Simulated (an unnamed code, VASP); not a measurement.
## NiSO in VASP and in the unnamed code

```
CELL_PARAMETERS angstrom
3.41442 0.00000 0.00000
-1.70721 2.95697 0.00000
0.00000 0.00000 29.09659
ATOMIC_POSITIONS crystal
Ni 0.33333 0.66667 0.30940
O 0.66667 0.33333 0.33837
S 0.66667 0.33333 0.28017
```

Alike in both runs: task single point; functional PBE; k mesh 12 × 12 × 1; occupations fermi-dirac, width 0.02 eV; no spin polarisation.

|  | VASP | unnamed code |
| --- | --- | --- |
| version | VASP 6.6.1 | unnamed code |
| potentials or method | VASP PAW PBE potentials, release 64 (Ni, O, S) | plane waves, PAW |
| plane-wave cutoff (eV) | 520 | 420 |
| valence electrons in the cell | 22 | 30 |

```tsv
	VASP	unnamed code	unnamed code less VASP
rms of the force components (eV/Å)	0.179	0.212	+0.0331
```

Atom by atom the forces differ by 0.034 eV/Å (rms over components). The functional is the same, so the differences come from potentials, cutoffs and numerics. VASP's potentials hold 22 valence electrons a cell and the unnamed code's 30, so a difference there can come from the potentials and not from the codes.

Cost of the runs:

|  | VASP | unnamed code |
| --- | --- | --- |
| wall time | not given | 15 s |
| run on | 1 core | 4 threads |
| processor | virtual AMD Turin | Intel Xeon at 2.5 GHz (Skylake/Cascade Lake) |
| launch command | `mpirun -np 1 vasp_std > vasp.out` | `dft run input.yaml --threads 4 --pin off --max-ram 5529MiB --backend cpu --events-out ev --progress --plain --runs-dir out` |

Each run was timed once on a shared host, so it is rough. A time includes anything else that the run computed. The unnamed code was a development build. These times show the scale of the cost.
